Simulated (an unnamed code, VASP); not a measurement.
**Two plane-wave programs on Se**

```
CELL_PARAMETERS angstrom
4.36620 0.00000 0.00000
-2.18310 3.78124 0.00000
0.00000 0.00000 4.95360
ATOMIC_POSITIONS crystal
Se 0.77460 0.77460 0.00000
Se 0.00000 0.22540 0.66667
Se 0.22540 0.00000 0.33333
```

Alike in both runs: task relaxation of cell and atoms; functional RPBE; dispersion D4; k mesh 7 × 7 × 6; occupations fermi-dirac, width 0.05 eV; no spin polarisation.

```csv
,VASP,unnamed code
version,VASP 6.6.1,unnamed code
potentials or method,"VASP PAW PBE potentials, release 64 (Se)",unnamed-code PAW
plane-wave cutoff (eV),600,420
valence electrons in the cell,18,48
```

```tsv
	VASP	unnamed code	unnamed code less VASP
gap on the k mesh at the Fermi level, each at its own relaxed structure (eV)	0.87	0.87	0.000
relaxed volume (Å³/atom)	22.90	22.89	-0.002
relaxed cell length with the largest relative difference (Å)	5.172	5.168	-0.0041
```

VASP's potentials were made for PBE, not for RPBE. VASP's potentials hold 18 valence electrons a cell and the unnamed code's 48, so a difference there can come from the potentials and not from the codes.

Noted on VASP's run: the volume moved by over 15 %. Noted on the unnamed code's run: the volume moved by over 15 %; odd divisions of the mesh miss points on the zone boundary, where band edges often lie, so the gap on the mesh can be too wide; the plane-wave basis is chosen anew once the cell has moved, so the energies of steps on either side of that aren't comparable.

How long it took:

- unnamed code: 67 s of wall time on 2 threads of an Intel Xeon at 2.5 GHz (Skylake/Cascade Lake), started by `dft run input.yaml --threads 2 --pin off --max-ram 5632MiB --backend cpu --events-out ev --progress --plain --runs-dir out`.

Each run was timed once on a host shared with other jobs, which can slow it. The unnamed code's time covers its whole relaxation, of 7 steps. The unnamed code was a development build.
